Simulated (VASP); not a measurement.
# TiCo in VASP: a series of runs

Runs on TiCo. Level: PBEsol. Tasks: single point, relaxation of cell and atoms.

All numbers are computed with VASP 6.6.1; they aren't measurements. Logs are shortened: lines on timing, memory, paths and dates and some standing lists are left out, and cuts for length are marked.

### 1 The cell of the first run

The structure is cubic, space group Pm-3m (No. 221). The conventional cell has a = 2.682 Å, b = 2.682 Å, c = 2.682 Å, α = 90.00°, β = 90.00°, γ = 90.00°. Within 3.1 Å of Ti (site symmetry m-3m) lie 8 Co at 2.32 Å and 6 Ti at 2.68 Å. Within 3.1 Å of Co (site symmetry m-3m) lie 8 Ti at 2.32 Å and 6 Co at 2.68 Å.

### 2 Single point, PBEsol, collinear spin, ferromagnetic start

INCAR reads:

```
SYSTEM = TiCo
  PREC = Accurate
  ENCUT = 520
  EDIFF = 1E-6
  ISMEAR = 0
  SIGMA = 0.1
  LREAL = .FALSE.
  LASPH = .TRUE.
  NELM = 150
  ALGO = Normal
  ISIF = 2
  LWAVE = .FALSE.
  LCHARG = .FALSE.
  ISPIN = 2
  MAGMOM = 0 0.75
  LORBIT = 11
  LMAXMIX = 4
  GGA = PS
  NBANDS = 22
```

KPOINTS reads:

```
Automatic mesh
0
G
  16 16 16
  0 0 0
```

POSCAR reads:

```
TiCo
1.0
    2.6822123571      0.0000000000      0.0000000000
    0.0000000000      2.6822123571      0.0000000000
    0.0000000000      0.0000000000      2.6822123571
Ti Co
1 1
Direct
    0.0000000000      0.0000000000      0.0000000000
    0.5000000000      0.5000000000      0.5000000000
```

Potentials or basis: VASP PAW PBE potentials, release 64 (Ti_sv, Co).

The run is started by

```console
cat potpaw_PBE.64/Ti_sv/POTCAR potpaw_PBE.64/Co/POTCAR > POTCAR
mpirun -np 1 vasp_std > vasp.out
```

OUTCAR:

```text
SYSTEM = TiCo
   PREC = Accurate
   ENCUT = 520
   EDIFF = 1E-6
   ISMEAR = 0
   LREAL = .FALSE.
   LASPH = .TRUE.
   NELM = 150
   ISIF = 2
   ISPIN = 2
   LORBIT = 11
   GGA = PS

 ion  position               nearest neighbor table
   1  0.000  0.000  0.000-   2 2.32   2 2.32   2 2.32   2 2.32   2 2.32   2 2.32   2 2.32   2 2.32

   2  0.500  0.500  0.500-   1 2.32   1 2.32   1 2.32   1 2.32   1 2.32   1 2.32   1 2.32   1 2.32

  LATTYP: Found a simple cubic cell.
 ALAT       =     2.6822123571

  Lattice vectors:

 A1 = (   2.6822123571,   0.0000000000,   0.0000000000)
 A2 = (   0.0000000000,   2.6822123571,   0.0000000000)
 A3 = (   0.0000000000,   0.0000000000,   2.6822123571)

Analysis of symmetry for initial positions (statically):
=====================================================================
 Subroutine PRICEL returns:
 Original cell was already a primitive cell.

 Routine SETGRP: Setting up the symmetry group for a
 simple cubic supercell.

 Subroutine GETGRP returns: Found 48 space group operations
 (whereof 48 operations were pure point group operations)
 out of a pool of 48 trial point group operations.

The static configuration has the point symmetry O_h .

Analysis of symmetry for dynamics (positions and initial velocities):
=====================================================================
 Subroutine PRICEL returns:
 Original cell was already a primitive cell.

 Routine SETGRP: Setting up the symmetry group for a
 simple cubic supercell.

 Subroutine GETGRP returns: Found 48 space group operations
 (whereof 48 operations were pure point group operations)
 out of a pool of 48 trial point group operations.

The dynamic configuration has the point symmetry O_h .

Analysis of structural, dynamic, and magnetic symmetry:
=====================================================================
 Subroutine PRICEL returns:
 Original cell was already a primitive cell.

 Routine SETGRP: Setting up the symmetry group for a
 simple cubic supercell.

 Subroutine GETGRP returns: Found 48 space group operations
 (whereof 48 operations were pure point group operations)
 out of a pool of 48 trial point group operations.

The overall configuration has the point symmetry O_h .

 Subroutine INISYM returns: Found 48 space group operations
 (whereof 48 operations are pure point group operations),
 and found     1 'primitive' translations

----------------------------------------------------------------------------------------

                                     Primitive cell

  volume of cell :      19.2965

  direct lattice vectors                    reciprocal lattice vectors
     2.682212357  0.000000000  0.000000000     0.372826558  0.000000000  0.000000000
     0.000000000  2.682212357  0.000000000     0.000000000  0.372826558  0.000000000
     0.000000000  0.000000000  2.682212357     0.000000000  0.000000000  0.372826558

  length of vectors
     2.682212357  2.682212357  2.682212357     0.372826558  0.372826558  0.372826558

  position of ions in fractional coordinates (direct lattice)
     0.000000000  0.000000000  0.000000000
     0.500000000  0.500000000  0.500000000

  ion indices of the primitive-cell ions
   primitive index   ion index
                 1           1
                 2           2

----------------------------------------------------------------------------------------

 KPOINTS: Automatic mesh

Automatic generation of k-mesh.
 Grid dimensions read from file:
 generate k-points for:   16   16   16

 Generating k-lattice:

  Cartesian coordinates                     Fractional coordinates (reciprocal lattice)
     0.023301660  0.000000000  0.000000000     0.062500000  0.000000000  0.000000000
     0.000000000  0.023301660  0.000000000     0.000000000  0.062500000  0.000000000
     0.000000000  0.000000000  0.023301660     0.000000000  0.000000000  0.062500000

  Length of vectors
     0.023301660  0.023301660  0.023301660

  Shift w.r.t. Gamma in fractional coordinates (k-lattice)
     0.000000000  0.000000000  0.000000000

 Subroutine IBZKPT returns following result:
 ===========================================

 Found    165 irreducible k-points:

 Following reciprocal coordinates:
            Coordinates               Weight
  0.000000  0.000000  0.000000      1.000000
  0.062500  0.000000  0.000000      6.000000
  0.125000  0.000000  0.000000      6.000000
  0.187500  0.000000  0.000000      6.000000
  0.250000  0.000000  0.000000      6.000000
  0.312500  0.000000  0.000000      6.000000
[... 16 lines left out ...]
  0.437500  0.125000  0.000000     24.000000
  0.500000  0.125000  0.000000     12.000000
 [... further k-points ...]
   k-points           NKPTS =    165   k-points in BZ     NKDIM =    165   number of bands    NBANDS=     22
   number of dos      NEDOS =    301   number of ions     NIONS =      2
   total plane-waves  NPLWV =   8000
   dimension x,y,z NGX =    20 NGY =   20 NGZ =   20
   dimension x,y,z NGXF=    40 NGYF=   40 NGZF=   40
   ions per type =               1   1
   NGX,Y,Z   is equivalent  to a cutoff of  12.40, 12.40, 12.40 a.u.
   NGXF,Y,Z  is equivalent  to a cutoff of  24.79, 24.79, 24.79 a.u.
 SYSTEM =  TiCo
   PREC   = accura    normal or accurate (medium, high low for compatibility)
   ISTART =      0    job   : 0-new  1-cont  2-samecut
   ICHARG =      2    charge: 1-file 2-atom 10-const
   ISPIN  =      2    spin polarized calculation?
   LNONCOLLINEAR =      F non collinear calculations
   LSORBIT =      F    spin-orbit coupling
   LASPH  =      T    aspherical Exc in radial PAW
   ENCUT  =  520.0 eV  38.22 Ry    6.18 a.u.   4.99  4.99  4.99*2*pi/ulx,y,z
   NELM   =    150;   NELMIN=  2; NELMDL= -5     # of ELM steps
   EDIFF  = 0.1E-05   stopping-criterion for ELM
   LREAL  =      F    real-space projection
   EDIFFG = 0.1E-04   stopping-criterion for IOM
   NSW    =      0    number of steps for IOM
   IBRION =     -1    ionic relax: 0-MD 1-quasi-New 2-CG
   NFREE  =      0    steps in history (QN), initial steepest desc. (CG)
   ISIF   =      2    stress and relaxation
   ISYM   =      2    0-nonsym 1-usesym 2-fastsym
   POTIM  = 0.5000    time-step for ionic-motion
   TEBEG  =    0.0;   TEEND  =   0.0 temperature during run
   PSTRESS=    0.0 pullay stress
   NELECT =      21.0000    total number of electrons
   NUPDOWN=      -1.0000    fix difference up-down
   EMIN   =  10.00;   EMAX   =-10.00  energy-range for DOS
   EFERMI =   0.00;   METHOD = LEGACY
   ISMEAR =     0;   SIGMA  =   0.10  broadening in eV -4-tet -1-fermi 0-gaus
   EFERMI_NEDOS =   21; number of points for ismear=-14 and -15
   IALGO  =     38    algorithm
   IMIX   =      4    mixing-type and parameters
     AMIX     =   0.40;   BMIX     =  1.00
     AMIX_MAG =   1.60;   BMIX_MAG =  1.00
  volume/ion in A,a.u.               =       9.65        65.11
  Fermi-wavevector in a.u.,A,eV,Ry     =   1.683920  3.182147 38.580494  2.835586
  Thomas-Fermi vector in A             =   2.767035
   LORBIT       =     11    0 simple, 1 ext, 2 COOP (PROOUT), +10 PAW based schemes
   GGA     = PS    functional components
   LHFCALC =     F    Hartree Fock is set to
   AEXX    =    0.0000 exact exchange contribution
   IVDW    =     0    specifies the selected vdW correction
   LEPSILON=     F    determine dielectric tensor
   LRPA    =     F    only Hartree local field effects (RPA)
 spin polarized calculation
 Gauss-broadening in eV      SIGMA  =   0.10
  energy-cutoff  :      520.00
  volume of cell :       19.30
 maximum number of plane-waves:       552
 NGX is ok and might be reduce to    20

 number of electron      20.9999993 magnetization       0.0215130

 number of electron      20.9999993 magnetization      -0.0040965

 Free energy of the ion-electron system (eV)
  ---------------------------------------------------
  ext. energy  EPLUGINS =         0.00000000
  ---------------------------------------------------
  free energy    TOTEN  =       -15.59279535 eV

  energy without entropy =      -15.58104003  energy(sigma->0) =      -15.58691769

 E-fermi :  14.6401     XC(G=0): -14.5667

 val. band max:       14.6395069897   @ k =   0.4375   0.1875   0.0000
 cond. band min:      14.6435544121   @ k =   0.3750   0.3750   0.3125
 fundamental gap:      0.0040474224
 Fermi energy:        14.6400632770

 spin component 1

 k-point     1 :       0.0000    0.0000    0.0000
  band No.  band energies     occupation
      1     -41.9304      1.00000
      2     -17.9268      1.00000
      3     -17.9268      1.00000
      4     -17.9268      1.00000
      5       5.6827      1.00000
      6       8.6792      1.00000
[... 14 lines left out ...]
     21      38.0557      0.00000
     22      38.0557      0.00000
[... 552 lines left out ...]
  band No.  band energies     occupation
      1     -41.7887      1.00000
      2     -18.8042      1.00000
      3     -17.9913      1.00000
      4     -17.8596      1.00000
      5       9.8143      1.00000
      6      10.1081      1.00000
[... 14 lines left out ...]
     21      36.0334      0.00000
     22      37.2681      0.00000

 [... further k-points ...]

 spin component 2

 k-point     1 :       0.0000    0.0000    0.0000
  band No.  band energies     occupation
      1     -41.9309      1.00000
      2     -17.9273      1.00000
      3     -17.9273      1.00000
      4     -17.9273      1.00000
      5       5.6823      1.00000
      6       8.6772      1.00000
[... 14 lines left out ...]
     21      38.0556      0.00000
     22      38.0556      0.00000
[... 552 lines left out ...]
  band No.  band energies     occupation
      1     -41.7893      1.00000
      2     -18.8048      1.00000
      3     -17.9919      1.00000
      4     -17.8601      1.00000
      5       9.8126      1.00000
      6      10.1075      1.00000
[... 14 lines left out ...]
     21      36.0326      0.00000
     22      37.2680      0.00000

 [... further k-points ...]

------------------------ aborting loop because EDIFF is reached ----------------------------------------

  FORCE on cell =-STRESS in cart. coord.  units (eV):
  Direction    XX          YY          ZZ          XY          YZ          ZX
  --------------------------------------------------------------------------------------
  -------------------------------------------------------------------------------------
  Total       10.6671557     10.6671557     10.6671557      0.0000000      0.0000000      0.0000000
  in kB      885.6859144    885.6859144    885.6859144      0.0000000      0.0000000      0.0000000
  external PRESSURE =     885.6859144 kB  Pullay stress =       0.0000000 kB

 VOLUME and BASIS-vectors are now :
 -----------------------------------------------------------------------------
  energy-cutoff  :      520.00
  volume of cell :       19.30
      direct lattice vectors                 reciprocal lattice vectors
     2.682212357  0.000000000  0.000000000     0.372826558  0.000000000  0.000000000
     0.000000000  2.682212357  0.000000000     0.000000000  0.372826558  0.000000000
     0.000000000  0.000000000  2.682212357     0.000000000  0.000000000  0.372826558

 POSITION                                       TOTAL-FORCE (eV/Angst)
 -----------------------------------------------------------------------------------
      0.00000      0.00000      0.00000         0.000000      0.000000      0.000000
      1.34111      1.34111      1.34111         0.000000      0.000000      0.000000
 -----------------------------------------------------------------------------------
    total drift:                               -0.000000      0.000000      0.000000

  FREE ENERGIE OF THE ION-ELECTRON SYSTEM (eV)
  ---------------------------------------------------
  free  energy   TOTEN  =       -15.5927953535 eV

  energy  without entropy=      -15.5810400340  energy(sigma->0) =      -15.58691769

 total charge

# of ion       s       p       d       tot
------------------------------------------
    1        2.343   6.310   2.286  10.939
    2        0.674   0.675   7.624   8.973
--------------------------------------------------
tot          3.017   6.986   9.910  19.912

 magnetization (x)

# of ion       s       p       d       tot
------------------------------------------
    1        0.000   0.000  -0.000  -0.000
    2       -0.000  -0.000  -0.002  -0.003
--------------------------------------------------
tot         -0.000  -0.000  -0.003  -0.003
```

It took 61 s on 1 thread of Intel Xeon 6975P-C (Granite Rapids), shared host; peak memory 0.22 GiB.

Results:

* Free energy: -15.5928 eV
* Pressure: 88.6 GPa
* Net moment: 0.00 μB per cell
* Valence electrons inside the program's atomic spheres: Ti 10.94; Co 8.97

Levels at points of the mesh, in eV from the Fermi level:
Spin up:
```tsv
k point	band 7	band 8	band 9	band 10	band 11	band 12	band 13	band 14
(0.00, 0.00, 0.00)	-5.96	-2.27	-2.27	-2.27	0.99	0.99	3.99	3.99
(0.50, 0.00, 0.00)	-3.86	-2.30	-2.30	-1.67	-1.62	0.59	0.67	0.67
(0.50, 0.50, 0.00)	-3.78	-3.78	-0.91	-0.16	1.48	1.48	1.67	3.80
(0.50, 0.50, 0.50)	-3.33	-3.26	-3.26	-3.26	-0.86	-0.86	4.59	4.59
```
Spin down:
```csv
k point,band 6,band 7,band 8,band 9,band 10,band 11,band 12,band 13,band 14,band 15
"(0.00, 0.00, 0.00)",-5.96,-5.96,-2.27,-2.27,-2.27,0.99,0.99,3.99,3.99,3.99
"(0.50, 0.00, 0.00)",-4.54,-3.87,-2.31,-2.31,-1.67,-1.62,0.58,0.67,0.67,3.09
"(0.50, 0.50, 0.00)",-5.40,-3.79,-3.79,-0.91,-0.17,1.48,1.48,1.67,3.80,3.80
"(0.50, 0.50, 0.50)",-3.34,-3.34,-3.26,-3.26,-3.26,-0.86,-0.86,4.59,4.59,10.08
```

Caveat: the cell stands under pressure; the moments typed at the start vanished in this run; the PAW data sets were made with another functional, which shifts forces and pressure a little.

### 3 Single point, PBEsol, collinear spin, ferromagnetic start

This run uses another cell than the first one, of 10.56 Å³/atom.

INCAR reads:

```
SYSTEM = TiCo
PREC = Accurate ; ENCUT = 520
EDIFF = 1E-7 ; ISMEAR = 0
SIGMA = 0.1 ; LREAL = .False.
LASPH = .True. ; NELM = 150
ALGO = Normal ; ISIF = 2
LWAVE = .False. ; LCHARG = .True.
ISPIN = 2 ; MAGMOM = 0 0.34
LORBIT = 11 ; LMAXMIX = 4
GGA = PS ; LELF = .True.
LVHAR = .True. ; NBANDS = 22
```

KPOINTS reads:

```
regular mesh
0
Gamma
  16 16 16
  0 0 0
```

POSCAR reads:

```
TiCo
1.0
    2.7642448862      0.0000000000      0.0000000000
    0.0000000000      2.7642448862      0.0000000000
    0.0000000000      0.0000000000      2.7642448862
Ti Co
1 1
Direct
    0.0000000000      0.0000000000      0.0000000000
    0.5000000000      0.5000000000      0.5000000000
```

Potentials or basis: VASP PAW PBE potentials, release 64 (Ti_sv, Co).

The run is started by

```console
cat potpaw_PBE.64/Ti_sv/POTCAR potpaw_PBE.64/Co/POTCAR > POTCAR
mpirun -np 1 vasp_std > vasp.out
```

OUTCAR:

```text
SYSTEM = TiCo
   PREC = Accurate
   ENCUT = 520
   EDIFF = 1E-7
   ISMEAR = 0
   LREAL = .False.
   LASPH = .True.
   NELM = 150
   ISIF = 2
   ISPIN = 2
   LORBIT = 11
   GGA = PS

 ion  position               nearest neighbor table
   1  0.000  0.000  0.000-   2 2.39   2 2.39   2 2.39   2 2.39   2 2.39   2 2.39   2 2.39   2 2.39

   2  0.500  0.500  0.500-   1 2.39   1 2.39   1 2.39   1 2.39   1 2.39   1 2.39   1 2.39   1 2.39

  LATTYP: Found a simple cubic cell.
 ALAT       =     2.7642448862

  Lattice vectors:

 A1 = (   2.7642448862,   0.0000000000,   0.0000000000)
 A2 = (   0.0000000000,   2.7642448862,   0.0000000000)
 A3 = (   0.0000000000,   0.0000000000,   2.7642448862)
[... 1418 lines left out ...]
 -----------------------------------------------------------------------------
  energy-cutoff  :      520.00
  volume of cell :       21.12
      direct lattice vectors                 reciprocal lattice vectors
     2.764244886  0.000000000  0.000000000     0.361762449  0.000000000  0.000000000
     0.000000000  2.764244886  0.000000000     0.000000000  0.361762449  0.000000000
     0.000000000  0.000000000  2.764244886     0.000000000  0.000000000  0.361762449

 POSITION                                       TOTAL-FORCE (eV/Angst)
 -----------------------------------------------------------------------------------
      0.00000      0.00000      0.00000         0.000000      0.000000      0.000000
      1.38212      1.38212      1.38212         0.000000      0.000000      0.000000
 -----------------------------------------------------------------------------------
    total drift:                                0.000000      0.000000     -0.000000

  FREE ENERGIE OF THE ION-ELECTRON SYSTEM (eV)
  ---------------------------------------------------
  free  energy   TOTEN  =       -16.3625666639 eV

  energy  without entropy=      -16.3487966076  energy(sigma->0) =      -16.35568164

 total charge

# of ion       s       p       d       tot
------------------------------------------
    1        2.312   6.270   2.129  10.711
    2        0.626   0.605   7.524   8.755
--------------------------------------------------
tot          2.938   6.875   9.653  19.466

 magnetization (x)

# of ion       s       p       d       tot
------------------------------------------
    1        0.000  -0.000   0.000   0.000
    2        0.000   0.000   0.000   0.000
--------------------------------------------------
tot          0.000   0.000   0.000   0.000
```

OSZICAR:

```text
N       E                     dE             d eps       ncg     rms          rms(c)
DAV:   1     0.162295411529E+03    0.16230E+03   -0.94293E+03 15192   0.126E+03
DAV:   2    -0.832544970069E+01   -0.17062E+03   -0.16173E+03 14862   0.310E+02
DAV:   3    -0.180843271821E+02   -0.97589E+01   -0.95994E+01 17374   0.790E+01
DAV:   4    -0.183425093650E+02   -0.25818E+00   -0.25764E+00 16622   0.117E+01
[... 14 lines left out ...]
DAV:  19    -0.163625660202E+02   -0.20569E-05   -0.15973E-05 21638   0.257E-02    0.403E-03
DAV:  20    -0.163625666064E+02   -0.58627E-06   -0.78733E-06 18696   0.224E-02    0.240E-03
DAV:  21    -0.163625665294E+02    0.77004E-07   -0.15116E-05 18142   0.318E-02    0.207E-03
DAV:  22    -0.163625666840E+02   -0.15459E-06   -0.24273E-06 20596   0.139E-02    0.114E-03
DAV:  23    -0.163625666639E+02    0.20126E-07   -0.54606E-07  9314   0.625E-03
   1 F= -.16362567E+02 E0= -.16355682E+02  d E =-.137701E-01  mag=    -0.0003
```

Run time: 1.9 min. Hardware: 1 thread of Intel Xeon 6975P-C (Granite Rapids), shared host; peak memory 0.24 GiB.

Results:

| Quantity | Value |
| --- | --- |
| Free energy | -16.3626 eV |
| Pressure | 48.9 GPa |
| Net moment | 0.00 μB per cell |
| Valence electrons inside the program's atomic spheres | Ti 10.71; Co 8.76 |

Levels at points of the mesh, in eV from the Fermi level:
Spin up:
```
           k point  band 7  band 8  band 9  band 10  band 11  band 12  band 13  band 14
(0.00, 0.00, 0.00)   -5.24   -2.00   -2.00    -2.00     0.94     0.94     3.61     3.61
(0.50, 0.00, 0.00)   -3.36   -2.05   -2.05    -1.42    -1.35     0.39     0.69     0.69
(0.50, 0.50, 0.00)   -3.32   -3.32   -0.81    -0.16     1.15     1.15     1.55     3.43
(0.50, 0.50, 0.50)   -3.06   -2.88   -2.88    -2.88    -0.76    -0.76     4.16     4.16
```
Spin down:
```csv
k point,band 8,band 9,band 10,band 11,band 12,band 13
"(0.00, 0.00, 0.00)",-1.99,-1.99,-1.99,0.94,0.94,3.61
"(0.50, 0.00, 0.00)",-2.05,-2.05,-1.42,-1.35,0.39,0.69
"(0.50, 0.50, 0.00)",-3.32,-0.81,-0.16,1.15,1.15,1.55
"(0.50, 0.50, 0.50)",-2.88,-2.88,-2.88,-0.76,-0.76,4.16
```

Caveat: the cell stands under pressure; the PAW data sets were made with another functional, which shifts forces and pressure a little.

(Continued in part 2 of 2.)
